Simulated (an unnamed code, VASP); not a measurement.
## One calculation of BiTe, two programs

The input INCAR:

```
SYSTEM = BiTe
  PREC = Accurate
  ENCUT = 520
  EDIFF = 1E-6
  ISMEAR = 0
  SIGMA = 0.15
  LREAL = .False.
  LASPH = .True.
  NELM = 100
  ALGO = Normal
  ISIF = 2
  LWAVE = .False.
  LCHARG = .False.
  GGA = PE
  NBANDS = 18
```

Contents of KPOINTS:

```
regular mesh
0
Gamma
  14 14 14
  0 0 0
```

Contents of POSCAR:

```
BiTe
1.0
    0.0000000000      3.7345347030      2.4274475570
    3.7345347030      0.0000000000      2.4274475570
    3.7345347030      3.7345347030      0.0000000000
Bi Te
1 1
Direct
    0.0000000000      0.0000000000      0.0000000000
    0.5000000000      0.5000000000      0.5000000000
```

Input for the unnamed code:

```yaml
crystal:
  lattice:
    - [0.0, 3.734534703, 2.427447557]
    - [3.734534703, 0.0, 2.427447557]
    - [3.734534703, 3.734534703, 0.0]
  atoms:
    - { symbol: Bi, position: [0.0, 0.0, 0.0] }
    - { symbol: Te, position: [0.5, 0.5, 0.5] }
basis:
  ecutwfc: 420
kpoints:
  mp_grid: { grid: [14, 14, 14] }
hamiltonian:
  xc: pbe
scf:
  occupations: { method: gaussian, width: 0.15 }
output:
  forces: true
  stress: true
  eigenvalues: true
```

Alike in both runs: task single point; functional PBE; k mesh 14 × 14 × 14; occupations gaussian, width 0.15 eV; no spin polarisation.

|  | VASP | unnamed code |
| --- | --- | --- |
| version | VASP 6.6.1 | unnamed code |
| potentials or method | VASP PAW PBE potentials, release 64 (Bi_d, Te) | scalar-relativistic, plane waves, PAW |
| plane-wave cutoff (eV) | 520 | 420 |
| valence electrons in the cell | 21 | 31 |

VASP gave:

* gap on the k mesh at the Fermi level (eV): none
* pressure (GPa): 27.2
* traceless stress, the component that is largest in VASP (GPa): 51.21

Question: Estimate the unnamed code's values.

Answer: gap on the k mesh at the Fermi level (eV): none; pressure (GPa): 27.4; traceless stress, the component that is largest in VASP (GPa): 51.70.

A gap of «none» marks a metal or a gap that the smearing closes. The functional is the same, so the differences come from potentials, cutoffs and numerics. VASP's potentials hold 21 valence electrons a cell and the unnamed code's 31, so a difference there can come from the potentials and not from the codes.

Spin-orbit coupling is off throughout.

Run times:

- unnamed code: 15 s of wall time on 1 thread of an Intel Xeon Platinum 8259CL (Skylake/Cascade Lake), started by `dft run input.yaml --threads 1 --pin off --max-ram 2560MiB --backend cpu --events-out ev --progress --plain --runs-dir out`.

Each time is that of a single run on a host shared with other jobs, which can slow it. A run may also have computed things that aren't shown. The unnamed code was a development build.
